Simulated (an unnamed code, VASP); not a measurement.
Two plane-wave programs on Te2Mo

```
Te Mo
1.0
     3.56242    0.00000    0.00000
    -1.78121    3.08514    0.00000
     0.00000    0.00000   31.56327
Te Mo
6 3
Direct
  0.00000 0.00000 0.05676
  0.33333 0.66667 0.28899
  0.33333 0.66667 0.82440
  0.33333 0.66667 0.17560
  0.33333 0.66667 0.71101
  0.00000 0.00000 0.94324
  0.33333 0.66667 0.00000
  0.00000 0.00000 0.23231
  0.00000 0.00000 0.76769
```

Alike in both runs: task single point; functional r2SCAN; k mesh 7 × 7 × 1; occupations fermi-dirac, width 0.05 eV; no spin polarisation; Hubbard terms Mo d U = 5.0 eV.

|  | VASP | unnamed code |
| --- | --- | --- |
| version | VASP 6.6.1 | unnamed code |
| potentials or method | VASP PAW PBE potentials, release 64 (Te, Mo_sv) | unnamed-code PAW |
| plane-wave cutoff (eV) | 520 | 500 |
| valence electrons in the cell | 78 | 138 |

```csv
,VASP,unnamed code,unnamed code less VASP
gap on the k mesh at the Fermi level (eV),1.25,1.15,-0.092
least direct gap on the mesh (eV),1.37,1.15,-0.218
rms of the force components (eV/Å),0.134,0.053,-0.0808
```

VASP's potentials were made for PBE, not for r2SCAN. The programs project onto different local orbitals, so the same U acts differently, and such runs can settle in different states. Atom by atom the forces differ by 0.186 eV/Å (rms over components). VASP's potentials hold 78 valence electrons a cell and the unnamed code's 138, so a difference there can come from the potentials and not from the codes.

Neither program's run includes spin-orbit coupling. Noted on the unnamed code's run: odd divisions of the mesh miss points on the zone boundary, where band edges often lie, so the gap on the mesh can be too wide.

Cost of the runs:

- unnamed code: 22 s of wall time on 4 threads of an Arm Neoverse V1, started by `dft run input.yaml --threads 4 --pin off --max-ram 11264MiB --backend cpu --events-out ev --progress --plain --runs-dir out`.

Each run was timed once on a host shared with other jobs, which can slow it. A time includes anything else that the run computed. The unnamed code was a development build.
